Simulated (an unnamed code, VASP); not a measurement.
# SiO2: VASP beside the unnamed code

File POSCAR:

```
SiO2
1.0
   -4.4693744073      4.4693744073      2.6157361038
    4.4693744073     -4.4693744073      2.6157361038
    4.4693744073      4.4693744073     -2.6157361038
Si O
4 8
Direct
    0.1769634095      0.1769634095      0.3539268190
    0.8230365905      0.1769634095      0.0000000000
    0.1769634095      0.8230365905      0.0000000000
    0.8230365905      0.8230365905      0.6460731810
    0.5000000000      0.5000000000      0.5000000000
    0.0000000000      0.5000000000      0.0000000000
    0.5000000000      0.0000000000      0.0000000000
    0.0000000000      0.0000000000      0.5000000000
    0.0000000000      0.2088403757      0.2088403757
    0.7911596243      0.0000000000      0.7911596243
    0.2088403757      0.0000000000      0.2088403757
    0.0000000000      0.7911596243      0.7911596243
```

The input INCAR.step1:

```
SYSTEM = SiO2
PREC = Accurate
ENCUT = 520
ISMEAR = 0
SIGMA = 0.02
LREAL = .FALSE.
LASPH = .TRUE.
NELM = 60
NBANDS = 44
GGA = PE
ALGO = Normal
EDIFF = 1E-4
LWAVE = .TRUE.
LCHARG = .FALSE.
```

INCAR.step2

```
SYSTEM = SiO2
PREC = Accurate
ENCUT = 520
EDIFF = 1E-6
ISMEAR = 0
SIGMA = 0.02
LREAL = .FALSE.
LASPH = .TRUE.
NELM = 60
ALGO = Normal
ISIF = 2
LWAVE = .FALSE.
LCHARG = .FALSE.
METAGGA = R2SCAN
LMIXTAU = .TRUE.
NBANDS = 44
ISTART = 1
```

KPOINTS

```
regular mesh
0
G
  6 6 6
  0 0 0
```

Input for the unnamed code:

```yaml
crystal:
  lattice:
    - [-4.4693744073, 4.4693744073, 2.6157361038]
    - [4.4693744073, -4.4693744073, 2.6157361038]
    - [4.4693744073, 4.4693744073, -2.6157361038]
  atoms:
    - { symbol: Si, position: [0.1769634095, 0.1769634095, 0.353926819] }
    - { symbol: Si, position: [0.8230365905, 0.1769634095, 0.0] }
    - { symbol: Si, position: [0.1769634095, 0.8230365905, 0.0] }
    - { symbol: Si, position: [0.8230365905, 0.8230365905, 0.646073181] }
    - { symbol: O, position: [0.5, 0.5, 0.5] }
    - { symbol: O, position: [0.0, 0.5, 0.0] }
    - { symbol: O, position: [0.5, 0.0, 0.0] }
    - { symbol: O, position: [0.0, 0.0, 0.5] }
    - { symbol: O, position: [0.0, 0.2088403757, 0.2088403757] }
    - { symbol: O, position: [0.7911596243, 0.0, 0.7911596243] }
    - { symbol: O, position: [0.2088403757, 0.0, 0.2088403757] }
    - { symbol: O, position: [0.0, 0.7911596243, 0.7911596243] }
basis:
  ecutwfc: 500
kpoints:
  mp_grid: { grid: [6, 6, 6] }
hamiltonian:
  xc: r2scan
scf:
  occupations: { method: gaussian, width: 0.02 }
output:
  forces: false
  stress: false
  eigenvalues: true
  eigenstates:
    kpoints:
      - [0.5, 0.5, 0.5]
      - [0.485773539, 0.514226461, 0.514226461]
      - [0.514226461, 0.485773539, 0.485773539]
      - [0.514226461, 0.485773539, 0.514226461]
      - [0.485773539, 0.514226461, 0.485773539]
      - [0.508326147, 0.508326147, 0.491673853]
      - [0.491673853, 0.491673853, 0.508326147]
      - [0.5, 0.5, 0.520119254]
      - [0.5, 0.5, 0.479880746]
      - [0.495827848, 0.515947101, 0.504172152]
      - [0.504172152, 0.484052899, 0.495827848]
      - [0.515947101, 0.495827848, 0.504172152]
      - [0.484052899, 0.504172152, 0.495827848]
      - [0.504807103, 0.504807103, 0.511620199]
      - [0.495192897, 0.495192897, 0.488379801]
      - [0.0, 0.0, 0.0]
      - [-0.014226461, 0.014226461, 0.014226461]
      - [0.014226461, -0.014226461, -0.014226461]
      - [0.014226461, -0.014226461, 0.014226461]
      - [-0.014226461, 0.014226461, -0.014226461]
      - [0.008326147, 0.008326147, -0.008326147]
      - [-0.008326147, -0.008326147, 0.008326147]
      - [0.0, 0.0, 0.020119254]
      - [0.0, 0.0, -0.020119254]
      - [-0.004172152, 0.015947101, 0.004172152]
      - [0.004172152, -0.015947101, -0.004172152]
      - [0.015947101, -0.004172152, 0.004172152]
      - [-0.015947101, 0.004172152, -0.004172152]
      - [0.004807103, 0.004807103, 0.011620199]
      - [-0.004807103, -0.004807103, -0.011620199]
    e_range: [-7.575588, 7.575588]
checkpoint:
  read: start.run
  write: ck
  compress: false
  write_wavefunctions: false
  write_every: 100000
```

Alike in both runs: task single point; functional r2SCAN; k mesh 6 × 6 × 6; occupations gaussian, width 0.02 eV; no spin polarisation.

|  | VASP | unnamed code |
| --- | --- | --- |
| version | VASP 6.6.1 | unnamed code |
| potentials or method | VASP PAW PBE potentials, release 64 (Si, O) | scalar-relativistic, plane waves, PAW |
| plane-wave cutoff (eV) | 520 | 500 |
| valence electrons in the cell | 64 | 64 |

|  | VASP | unnamed code | unnamed code less VASP |
| --- | --- | --- | --- |
| gap on the k mesh at the Fermi level (eV) | 6.07 | 6.08 | +0.008 |
| least direct gap on the mesh (eV) | 6.07 | 6.08 | +0.008 |

VASP's potentials were made for PBE, not for r2SCAN.

Run times:

- unnamed code: 23 s of wall time on 2 threads of an Arm Neoverse V2, started by `dft run input.yaml --threads 2 --pin off --max-ram 5120MiB --backend cpu --events-out ev --progress --plain --runs-dir out`.

Each time is that of a single run on a shared host, so it is rough. A time includes anything else that the run computed. The unnamed code was a development build. These times show the scale of the cost.
